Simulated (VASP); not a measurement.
**CdTeH: single point with PBE**

CdTeH, a slab with vacuum:

```
Te Cd H
1.0
     4.67946    0.00000    0.00000
    -2.33973    4.05253    0.00000
     0.00000    0.00000   22.58073
Te Cd H
2 2 2
Direct
  0.00000 0.00000 0.17714
  0.33333 0.66667 0.35902
  0.33333 0.66667 0.21944
  0.66667 0.33333 0.38000
  0.57444 0.42556 0.45662
  0.75889 0.24111 0.45662
```

- Program: VASP 6.6.1
- Task: single point
- Functional: PBE
- Potentials or basis: VASP PAW PBE potentials, release 64 (Te, Cd, H)
- Cutoff: 400 eV
- k mesh: 6 × 6 × 1
- Occupations: gaussian, width 0.05 eV
- Spin: no spin polarisation

```json
{
  "Largest force": "1.807 eV/Å",
  "Band gap on the k mesh": "zero (bands 19 and 20 overlap by 0.16 eV)"
}
```

Forces on the atoms (eV/Å):
```
Te   0.020 -0.012  0.366
Te   0.144 -0.083 -0.870
Cd   0.000  0.000 -0.270
Cd   0.049 -0.028  0.156
H    1.325 -0.765  0.282
H   -1.538  0.888  0.336
```

Levels at points of the mesh, in eV from the Fermi level:
```
           k point  band 17  band 18  band 19  band 20  band 21  band 22
(0.00, 0.00, 0.00)    -0.69     0.02     0.03     0.41     0.60     1.66
(0.50, 0.00, 0.00)    -2.00    -0.85    -0.56     0.39     1.66     2.55
(0.50, 0.50, 0.00)    -2.26    -0.84    -0.63    -0.12     1.95     2.66
```

Wall time 3.9 min on 1 thread of Intel Xeon 8481C, with other jobs on the host, peak memory 0.45 GiB.

Caveat: spin-orbit coupling is left out, which moves the levels of the heavy elements.
